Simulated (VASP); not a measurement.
Mn: single point with HSE06

Mn:

```
Mn
1.0
     0.00000    1.77303    1.77303
     1.77303    0.00000    1.77303
     1.77303    1.77303    0.00000
Mn
1
Direct
  0.00000 0.00000 0.00000
```

This isn't the form of Mn at room conditions, which is a 58-atom cubic cell.

* Program: VASP 6.6.1
* Task: single point
* Functional: HSE06
* Potentials or basis: VASP PAW PBE potentials, release 64 (Mn_sv)
* Cutoff: 510 eV
* k mesh: 6 × 6 × 6
* Occupations: fermi-dirac, width 0.1 eV
* Spin: no spin polarisation
* Dipole correction: no
* Grid for exact exchange (PRECFOCK): Normal
* Further INCAR settings: ALGO = Normal; EDIFF = 1e-06; NBANDS = 14
* Share of exact exchange: 0.25
* Screening parameter: 0.2079 1/Å

The pressure is -25.6 GPa and the band gap on the k mesh is zero (an odd number of electrons rules out a gap without spin polarisation).

Levels at points of the mesh, in eV from the Fermi level:
| k point | band 4 | band 5 | band 6 | band 7 | band 8 | band 9 | band 10 | band 11 | band 12 | band 13 |
| --- | --- | --- | --- | --- | --- | --- | --- | --- | --- | --- |
| (0.00, 0.00, 0.00) | -51.87 | -9.74 | -2.46 | -2.46 | -2.46 | 1.19 | 1.19 | 21.98 | 27.69 | 27.69 |
| (0.50, 0.00, 0.00) | -51.98 | -5.95 | -1.99 | -1.99 | -0.25 | 1.83 | 1.83 | 9.19 | 20.71 | 26.52 |
| (0.50, 0.50, 0.00) | -52.15 | -5.50 | -5.39 | 1.53 | 1.53 | 2.46 | 3.23 | 12.92 | 16.18 | 16.18 |

Wall time 9.9 min on 1 thread of Intel(R) Xeon(R) Platinum 8259CL CPU @ 2.50GHz (Skylake/Cascade Lake) (shared host), peak memory 0.22 GiB.

Caveat: the k points lie up to 0.51 Å⁻¹ apart, too coarse for converged energies and pressures of a metal; the PAW data sets were made with another functional, which shifts forces and pressure a little; the run has no spin polarisation. Spin polarisation is off, so any magnetic state and its effect on volume and gap are missing.
